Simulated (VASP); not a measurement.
# TmInF4 (I422) in VASP: single point with PBE

Aim: the single point of TmInF4 with PBE.

All numbers are computed with VASP 6.6.1; they aren't measurements. Logs are shortened: lines on timing, memory, paths and dates and some standing lists are left out, and cuts for length are marked.

## (1) The cell of the first run

The structure is tetragonal, space group I422 (No. 97). The conventional cell has a = 5.608 Å, b = 5.608 Å, c = 6.002 Å, α = 90.00°, β = 90.00°, γ = 90.00°. Within 3.3 Å of Tm (site symmetry 422) lie 8 F at 2.49 Å and 2 In at 3.00 Å. Within 3.3 Å of In (site symmetry 422) lie 8 F at 2.49 Å and 2 Tm at 3.00 Å. Within 3.3 Å of F (site symmetry 2) lie 2 Tm at 2.49 Å and 2 In at 2.49 Å and 6 F at 2.82 to 3.03 Å.

The cell was generated, and may not be a known phase.

## (2) Single point, PBE

INCAR reads:

```
SYSTEM = TmInF4
ALGO     = Normal         ! electronic algorithm
EDIFF    = 1E-6           ! SCF threshold, eV
ENCUT    = 600            ! plane-wave cutoff, eV
GGA      = PE             ! functional
GGA_COMPAT= .FALSE.      
ISIF     = 2              ! what is computed and relaxed
ISMEAR   = 0              ! smearing method
LASPH    = .TRUE.         ! aspherical terms in the spheres
LCHARG   = .TRUE.         ! write CHGCAR
LELF     = .TRUE.         ! ELF
LMAXMIX  = 6              ! l up to which the mixer works
LREAL    = .FALSE.        ! projectors in reciprocal space
LVHAR    = .TRUE.       
LWAVE    = .FALSE.        ! write WAVECAR
NBANDS   = 41             ! bands
NELM     = 200            ! most SCF steps
PREC     = Accurate       ! precision mode
SIGMA    = 0.15           ! smearing width, eV
```

KPOINTS reads:

```
k-points
0
G
  3 3 3
  0 0 0
```

POSCAR reads:

```
TmInF4
1.0
   -2.8039446606      2.8039446606      3.0010864367
    2.8039446606     -2.8039446606      3.0010864367
    2.8039446606      2.8039446606     -3.0010864367
Tm In F
1 1 4
Direct
    0.5000000000      0.5000000000      0.0000000000
    0.0000000000      0.0000000000      0.0000000000
    0.9745316286      0.4745316286      0.9490632572
    0.5254683714      0.0254683714      0.0509367428
    0.0254683714      0.9745316286      0.5000000000
    0.4745316286      0.5254683714      0.5000000000
```

Potentials or basis: VASP PAW PBE potentials, release 64 (Tm, In_d, F).

Run with:

```console
cat potpaw_PBE.64/Tm/POTCAR potpaw_PBE.64/In_d/POTCAR potpaw_PBE.64/F/POTCAR > POTCAR
mpirun -np 1 vasp_std > vasp.out
```

OUTCAR:

```text
SYSTEM = TmInF4
   EDIFF = 1E-6
   ENCUT = 600
   GGA = PE
   ISIF = 2
   ISMEAR = 0
   LASPH = .TRUE.
   LREAL = .FALSE.
   NELM = 200
   PREC = Accurate

 ion  position               nearest neighbor table
   1  0.500  0.500  0.000-   3 2.49   4 2.49   5 2.49   6 2.49   6 2.49   5 2.49   4 2.49   3 2.49
                             2 3.00   2 3.00
   2  0.000  0.000  0.000-   3 2.49   4 2.49   6 2.49   5 2.49   5 2.49   6 2.49   3 2.49   4 2.49
                             1 3.00   1 3.00
   3  0.975  0.475  0.949-   1 2.49   2 2.49   1 2.49   2 2.49
   4  0.525  0.025  0.051-   1 2.49   2 2.49   1 2.49   2 2.49
   5  0.025  0.975  0.500-   1 2.49   2 2.49   2 2.49   1 2.49
   6  0.475  0.525  0.500-   2 2.49   1 2.49   1 2.49   2 2.49

  LATTYP: Found a body centered tetragonal cell.
 ALAT       =     5.6078893212
 C/A-ratio  =     1.0703087257

  Lattice vectors:

 A1 = (  -2.8039446606,   2.8039446606,   3.0010864367)
 A2 = (   2.8039446606,  -2.8039446606,   3.0010864367)
 A3 = (   2.8039446606,   2.8039446606,  -3.0010864367)

Analysis of symmetry for initial positions (statically):
=====================================================================
 Subroutine PRICEL returns:
 Original cell was already a primitive cell.

 Routine SETGRP: Setting up the symmetry group for a
 body centered tetragonal supercell.

 Subroutine GETGRP returns: Found  8 space group operations
 (whereof  8 operations were pure point group operations)
 out of a pool of 16 trial point group operations.

The static configuration has the point symmetry D_4 .

Analysis of symmetry for dynamics (positions and initial velocities):
=====================================================================
 Subroutine PRICEL returns:
 Original cell was already a primitive cell.

 Routine SETGRP: Setting up the symmetry group for a
 body centered tetragonal supercell.

 Subroutine GETGRP returns: Found  8 space group operations
 (whereof  8 operations were pure point group operations)
 out of a pool of 16 trial point group operations.

The dynamic configuration has the point symmetry D_4 .
[... 82 lines left out ...]
   ISPIN  =      1    spin polarized calculation?
   LNONCOLLINEAR =      F non collinear calculations
   LSORBIT =      F    spin-orbit coupling
   LASPH  =      T    aspherical Exc in radial PAW
   ENCUT  =  600.0 eV  44.10 Ry    6.64 a.u.   9.93  9.93  9.93*2*pi/ulx,y,z
   NELM   =    200;   NELMIN=  2; NELMDL= -5     # of ELM steps
   EDIFF  = 0.1E-05   stopping-criterion for ELM
   LREAL  =      F    real-space projection
   EDIFFG = 0.1E-04   stopping-criterion for IOM
   NSW    =      0    number of steps for IOM
   IBRION =     -1    ionic relax: 0-MD 1-quasi-New 2-CG
   NFREE  =      0    steps in history (QN), initial steepest desc. (CG)
   ISIF   =      2    stress and relaxation
   ISYM   =      2    0-nonsym 1-usesym 2-fastsym
   POTIM  = 0.5000    time-step for ionic-motion
   TEBEG  =    0.0;   TEEND  =   0.0 temperature during run
   PSTRESS=    0.0 pullay stress
   NELECT =      64.0000    total number of electrons
   NUPDOWN=      -1.0000    fix difference up-down
   EMIN   =  10.00;   EMAX   =-10.00  energy-range for DOS
   EFERMI =   0.00;   METHOD = LEGACY
   ISMEAR =     0;   SIGMA  =   0.15  broadening in eV -4-tet -1-fermi 0-gaus
   EFERMI_NEDOS =   21; number of points for ismear=-14 and -15
   IALGO  =     38    algorithm
   IMIX   =      4    mixing-type and parameters
     AMIX     =   0.40;   BMIX     =  1.00
     AMIX_MAG =   1.60;   BMIX_MAG =  1.00
  volume/ion in A,a.u.               =      15.73       106.15
  Fermi-wavevector in a.u.,A,eV,Ry     =   1.438276  2.717948 28.145544  2.068639
  Thomas-Fermi vector in A             =   2.557261
   LORBIT       =      0    0 simple, 1 ext, 2 COOP (PROOUT), +10 PAW based schemes
   GGA     = PE    functional components
   LHFCALC =     F    Hartree Fock is set to
   AEXX    =    0.0000 exact exchange contribution
   IVDW    =     0    specifies the selected vdW correction
   LEPSILON=     F    determine dielectric tensor
   LRPA    =     F    only Hartree local field effects (RPA)
 non-spin polarized calculation
 Gauss-broadening in eV      SIGMA  =   0.15
  energy-cutoff  :      600.00
  volume of cell :       94.38
 maximum number of plane-waves:      3168
   NGX = 19   NGY = 19   NGZ = 19

 number of electron      63.9999999 magnetization

 Free energy of the ion-electron system (eV)
  ---------------------------------------------------
  ext. energy  EPLUGINS =         0.00000000
  ---------------------------------------------------
  free energy    TOTEN  =       -30.16316037 eV

  energy without entropy =      -29.94627955  energy(sigma->0) =      -30.05471996

 E-fermi :   2.9463     XC(G=0):  -9.7078

 val. band max:        2.9196879789   @ k =   0.0000   0.0000   0.0000
 cond. band min:       3.0341973936   @ k =  -0.3333   0.3333   0.3333
 fundamental gap:      0.1145094148
 Fermi energy:         2.9462564792

 k-point     1 :       0.0000    0.0000    0.0000
  band No.  band energies     occupation
      1     -46.9423      2.00000
      2     -20.8566      2.00000
      3     -20.4980      2.00000
      4     -20.4980      2.00000
      5     -20.4435      2.00000
      6     -20.3677      2.00000
[... 253 lines left out ...]
     40       9.8712      0.00000
     41      10.4664      0.00000

------------------------ aborting loop because EDIFF is reached ----------------------------------------

  FORCE on cell =-STRESS in cart. coord.  units (eV):
  Direction    XX          YY          ZZ          XY          YZ          ZX
  --------------------------------------------------------------------------------------
  -------------------------------------------------------------------------------------
  Total       -1.8584835     -1.8584835      0.9778637      0.0000000     -0.0000000      0.0000000
  in kB      -31.5494587    -31.5494587     16.6001312      0.0000000     -0.0000000      0.0000000
  external PRESSURE =     -15.4995954 kB  Pullay stress =       0.0000000 kB

 VOLUME and BASIS-vectors are now :
 -----------------------------------------------------------------------------
  energy-cutoff  :      600.00
  volume of cell :       94.38
      direct lattice vectors                 reciprocal lattice vectors
    -2.803944661  2.803944661  3.001086437     0.000000000  0.178320210  0.166606331
     2.803944661 -2.803944661  3.001086437     0.178320210  0.000000000  0.166606331
     2.803944661  2.803944661 -3.001086437     0.178320210  0.178320210  0.000000000

 POSITION                                       TOTAL-FORCE (eV/Angst)
 -----------------------------------------------------------------------------------
      0.00000      0.00000      3.00109         0.000000      0.000000      0.000000
      0.00000      0.00000      0.00000         0.000000      0.000000      0.000000
      1.25915      4.06309      1.50054         0.035406      0.035406     -0.000000
     -1.25915      1.54480      1.50054        -0.035406     -0.035406      0.000000
      4.06309     -1.25915      1.50054         0.035406     -0.035406      0.000000
      1.54480      1.25915      1.50054        -0.035406      0.035406      0.000000
 -----------------------------------------------------------------------------------
    total drift:                               -0.000001      0.000001      0.000000

  FREE ENERGIE OF THE ION-ELECTRON SYSTEM (eV)
  ---------------------------------------------------
  free  energy   TOTEN  =       -30.1631603706 eV

  energy  without entropy=      -29.9462795492  energy(sigma->0) =      -30.05471996
```

Run time: 2.6 min. Hardware: 1 thread of Intel Xeon 8481C, shared host; peak memory 0.26 GiB.

What came out:

```yaml
Free_energy: -30.1632 eV
Pressure: -1.5 GPa
Largest_force: 0.050 eV/Å
Band_gap_on_the_k_mesh: 0.03 eV (least direct gap 0.05 eV)
```

Forces on the atoms (eV/Å):
```
Tm   0.000  0.000  0.000
In   0.000  0.000  0.000
F    0.035  0.035  0.000
F   -0.035 -0.035  0.000
F    0.035 -0.035  0.000
F   -0.035  0.035  0.000
```

Stress tensor (GPa, compression positive):
```
-3.15  0.00  0.00
 0.00 -3.15  0.00
 0.00  0.00  1.66
```

Caveat: the k points lie up to 0.51 Å⁻¹ apart; the smearing spreads over this small gap; spin-orbit coupling is left out, which moves the levels of the heavy elements; semilocal functionals describe open f shells poorly, which spoils levels, moments and volumes. Spin polarisation is off, so any magnetic state and its effect on volume and gap are missing.

The gap in the log of VASP goes by the Fermi energy; the results here count the filled bands.